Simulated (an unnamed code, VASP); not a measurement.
# LiMgBN2: VASP beside the unnamed code

```
Li Mg B N
1.0
    -1.88510    1.88510    4.42852
     1.88510   -1.88510    4.42852
     1.88510    1.88510   -4.42852
Li Mg B N
1 1 1 2
Direct
  0.25000 0.75000 0.50000
  0.75000 0.25000 0.50000
  0.50000 0.50000 0.00000
  0.65089 0.65089 0.00000
  0.34911 0.34911 0.00000
```

Alike in both runs: task single point; functional r2SCAN; k mesh 10 × 10 × 10; no spin polarisation.

|  | VASP | unnamed code |
| --- | --- | --- |
| version | VASP 6.6.1 | unnamed code |
| potentials or method | VASP PAW PBE potentials, release 64 (Li_sv, Mg, B, N) | plane waves, PAW |
| plane-wave cutoff (eV) | 520 | 500 |
| occupations | gaussian, width 0.01 eV | fixed |
| valence electrons in the cell | 18 | 26 |

|  | VASP | unnamed code | unnamed code less VASP |
| --- | --- | --- | --- |
| gap on the k mesh at the Fermi level (eV) | 2.98 | 2.97 | -0.007 |
| rms of the force components (eV/Å) | 0.007 | 0.000 | -0.0069 |

VASP's potentials were made for PBE, not for r2SCAN. Atom by atom the forces differ by 0.007 eV/Å (rms over components). VASP's potentials hold 18 valence electrons a cell and the unnamed code's 26, so a difference there can come from the potentials and not from the codes.

Noted on VASP's run: the cutoff is under 1.25 times that of the potentials, so the pressure is a little rough.

Time and hardware:

- unnamed code: 20 s of wall time on 2 threads of an Arm Neoverse V2, started by `dft run input.yaml --threads 2 --pin off --max-ram 3686MiB --backend cpu --events-out ev --progress --plain --runs-dir out`.

Each time is that of a single run on a host shared with other jobs, which can slow it. A run may also have computed things that aren't shown. The unnamed code was a development build. These times show the scale of the cost.
